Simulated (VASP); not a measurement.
The system is BaTiO3.

```
Ba Ti O
1.0
     2.82737    1.63238    2.31839
    -2.82737    1.63238    2.31839
     0.00000   -3.26476    2.31839
Ba Ti O
1 1 3
Direct
  0.00000 0.00000 0.00000
  0.48450 0.48450 0.48450
  0.50860 0.50860 0.01750
  0.01750 0.50860 0.50860
  0.50860 0.01750 0.50860
```

Program: VASP 6.6.1. Alike in all runs: task single point; level r2SCAN+U; potentials or basis VASP PAW PBE potentials, release 64 (Ba_sv, Ti_sv, O); no spin polarisation; cell as given; k mesh 6 × 6 × 6; cutoff (eV) 520; smearing gaussian 0.01 eV.

Question: Order these runs on this cell by their band gap on the k mesh, lowest first.
A. U Ti d U = 3.0 eV
B. U Ti d U = 5.0 eV
C. U Ti d U = 1.0 eV
D. U Ti d U = 7.0 eV

Answer: C (2.89 eV), A (3.12 eV), B (3.38 eV), D (3.66 eV).

Caveats: spin-orbit coupling is left out, which moves the levels of the heavy elements.

A k mesh can miss the band edges.

Time and hardware: 4 timed runs behind this (r2SCAN+U single point; inputs of 5 atoms) needed 91 s to 1.7 min of wall time each, on one MPI rank of Intel Xeon 6975P-C (Granite Rapids). Launch command: `mpirun -np 1 vasp_std > vasp.out`. The hosts were shared, so the times are rough.
